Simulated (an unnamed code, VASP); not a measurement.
**MgO: VASP beside the unnamed code**

File INCAR:

```
  PREC = Accurate
  ENCUT = 840
  EDIFF = 1E-6
  ISMEAR = 0
  SIGMA = 0.05
  LREAL = False
  LASPH = True
  NELM = 120
  ALGO = Normal
  ISIF = 2
  LWAVE = False
  LCHARG = True
  GGA = CA
  LELF = True
  LVHAR = True
  NBANDS = 60
  GGA_COMPAT = False
```

Contents of KPOINTS:

```
regular mesh
0
Gamma
  8 8 2
```

POSCAR

```
MgO
1.0
   -3.4517839558      0.0000000000      0.0000000000
   -1.7258919779     -2.9893325941      0.0000000000
   -3.0682524052     -1.9928883961     12.4189476803
Mg O
6 6
Direct
    0.6203611111      0.6111000000      0.0833500000
    0.4351759259      0.3888777778      0.4166833333
    0.2499907407      0.1666555556      0.7500166667
   -0.1759351852     -0.2777888889      0.9166833333
    0.1944351852      0.1666555556      0.2500166667
    0.0092500000     -0.0555666667      0.5833500000
    0.1573981481      0.0555444444      0.9166833333
    0.5277685185      0.4999888889      0.2500166667
    0.3425833333      0.2777666667      0.5833500000
    0.2870277778      0.2777666667      0.0833500000
    0.1018425926      0.0555444444      0.4166833333
   -0.0833425926     -0.1666777778      0.7500166667
```

Input for the unnamed code:

```yaml
crystal:
  lattice:
    - [-3.4517839558, 0.0, 0.0]
    - [-1.7258919779, -2.9893325941, 0.0]
    - [-3.0682524052, -1.9928883961, 12.4189476803]
  atoms:
    - { symbol: Mg, position: [0.6203611111, 0.6111, 0.08335] }
    - { symbol: Mg, position: [0.4351759259, 0.3888777778, 0.4166833333] }
    - { symbol: Mg, position: [0.2499907407, 0.1666555556, 0.7500166667] }
    - { symbol: Mg, position: [-0.1759351852, -0.2777888889, 0.9166833333] }
    - { symbol: Mg, position: [0.1944351852, 0.1666555556, 0.2500166667] }
    - { symbol: Mg, position: [0.00925, -0.0555666667, 0.58335] }
    - { symbol: O, position: [0.1573981481, 0.0555444444, 0.9166833333] }
    - { symbol: O, position: [0.5277685185, 0.4999888889, 0.2500166667] }
    - { symbol: O, position: [0.3425833333, 0.2777666667, 0.58335] }
    - { symbol: O, position: [0.2870277778, 0.2777666667, 0.08335] }
    - { symbol: O, position: [0.1018425926, 0.0555444444, 0.4166833333] }
    - { symbol: O, position: [-0.0833425926, -0.1666777778, 0.7500166667] }
basis:
  ecutwfc: 520.0
kpoints:
  mp_grid: { grid: [8, 8, 2] }
hamiltonian:
  xc: lda
  pseudopotentials: { kind: paw, paw: { folder: soft_1 } }
scf:
  occupations: { method: gaussian, width: 0.05 }
output:
  forces: true
  stress: true
  eigenvalues: true
```

Alike in both runs: task single point; functional LDA; k mesh 8 × 8 × 2; occupations gaussian, width 0.05 eV; no spin polarisation.

|  | VASP | unnamed code |
| --- | --- | --- |
| version | VASP 6.6.1 | unnamed code |
| potentials or method | VASP PAW LDA potentials, release 64 (Mg_sv, O) | scalar-relativistic, plane waves, PAW |
| plane-wave cutoff (eV) | 840 | 520 |
| valence electrons in the cell | 96 | 96 |

|  | VASP | unnamed code | unnamed code less VASP |
| --- | --- | --- | --- |
| gap on the k mesh at the Fermi level (eV) | 2.99 | 2.99 | -0.005 |
| least direct gap on the mesh (eV) | 2.99 | 2.99 | -0.005 |
| pressure (GPa) | 1.0 | 0.6 | -0.37 |
| traceless stress, the component that is largest in VASP (GPa) | 10.74 | 10.85 | +0.105 |
| rms of the force components (eV/Å) | 1.037 | 1.046 | +0.0084 |

The unnamed code warns that its potentials were made for another functional, while VASP's fit it. LDA's correlation is that of Perdew and Zunger in VASP and of Perdew and Wang (1992) in the unnamed code. Atom by atom the forces differ by 0.009 eV/Å (rms over components).

Time and hardware:

|  | VASP | unnamed code |
| --- | --- | --- |
| wall time | not given | 34 s |
| run on | 1 core | 2 threads |
| processor | Intel Xeon 6975P-C (Granite Rapids) | Intel Xeon at 2.5 GHz (Skylake/Cascade Lake) |
| launch command | `mpirun -np 1 vasp_std > vasp.out` | `dft run input.yaml --threads 2 --pin off --max-ram 4096MiB --backend cpu --events-out ev --progress --plain --runs-dir out` |

Each run was timed once on a host shared with other jobs, which can slow it. A time includes anything else that the run computed. The unnamed code was a development build. These times show the scale of the cost.
